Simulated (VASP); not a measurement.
Runs of VASP 6.6.1 on ScSi2. The structure is that of space group P6/mmm (No. 191), or close to it. The cells are those of the table. 

| task | level | cell | gap on the mesh (eV) | pressure (GPa) | relaxed volume (Å³/atom) |
| --- | --- | --- | --- | --- | --- |
| relaxation of cell and atoms | revPBE+D3(BJ) | relaxed from a = 3.660, b = 3.660, c = 3.870 Å, angles 90.0, 90.0, 120.0°, 3 atoms | none | 0.0 | 15.76 |
| relaxation of cell and atoms | RPBE | relaxed from a = 3.660, b = 3.660, c = 3.870 Å, angles 90.0, 90.0, 120.0°, 3 atoms | none | 0.0 | 17.40 |
| single point | revPBE+D3(BJ) | a = 3.968, b = 3.968, c = 3.467 Å, angles 90.0, 90.0, 120.0°, 3 atoms | none | (a) | - |
| single point | PBEsol | a = 4.003, b = 4.003, c = 3.555 Å, angles 90.0, 90.0, 120.0°, 3 atoms | none | 0.2 | - |

Alike in all rows: potentials or basis VASP PAW PBE potentials, release 64 (Sc_sv, Si); no spin polarisation; k mesh 9 × 9 × 7; cutoff (eV) 500; smearing methfessel-paxton 0.15 eV.

Problem. Estimate the missing entries.

Solution. (a) -0.1.

Caveats: the PAW data sets were made with another functional, which shifts forces and pressure a little; an odd number of electrons without spin polarisation forces a metal; a magnetic or distorted state may lie lower; the volume moved by over 15 % at a fixed basis, so the end points are rough (at least some runs).

A gap of «none» marks levels without a gap at the run's occupations.

Wall-clock times with 3 atoms in the input: PBEsol single point, 29 s; revPBE+D3(BJ) single point, 32 s; revPBE+D3(BJ) cell relaxation, 2.1 min; RPBE cell relaxation, 3.5 min. They ran on one MPI rank of Intel Xeon (Emerald Rapids) or Intel Xeon 8481C. Launch command: `mpirun -np 1 vasp_std > vasp.out`. The times give a sense of scale, and aren't a controlled comparison. The hosts were shared, so the times are rough.
